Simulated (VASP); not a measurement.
Fe: single point with revPBE

Crystal: Fe.

```
CELL_PARAMETERS angstrom
2.22014 0.00000 0.00000
0.00000 2.22014 0.00000
0.00000 0.00000 2.22014
ATOMIC_POSITIONS crystal
Fe 0.00000 0.00000 0.00000
```

This cell differs from its parent crystal: volume scaled by 0.92.

```json
{
 "Program": "VASP 6.6.1",
 "Task": "single point",
 "Functional": "revPBE",
 "Potentials or basis": "VASP PAW PBE potentials, release 64 (Fe_sv)",
 "Cutoff": "600 eV",
 "k mesh": "15 × 15 × 15",
 "Occupations": "fermi-dirac, width 0.1 eV",
 "Spin": "no spin polarisation"
}
```

```
Pressure               : 15.8 GPa
Band gap on the k mesh : zero (band 8 reaches 15.33 eV, above the bottom of band 9 at 12.36 eV)
```

Levels at points of the mesh, in eV from the Fermi level:
```
           k point  band 6  band 7  band 8  band 9  band 10  band 11
(0.00, 0.00, 0.00)   -4.15   -4.15    1.08    1.08     1.08    21.29
```

Run time: 17 s on 1 thread of Intel(R) Xeon(R) Platinum 8375C CPU @ 2.90GHz (Ice Lake), on a shared host, peak memory 0.13 GiB.

Caveat: the PAW data sets were made with another functional, which shifts forces and pressure a little; the run has no spin polarisation. Spin polarisation is off, so any magnetic state and its effect on volume and gap are missing.
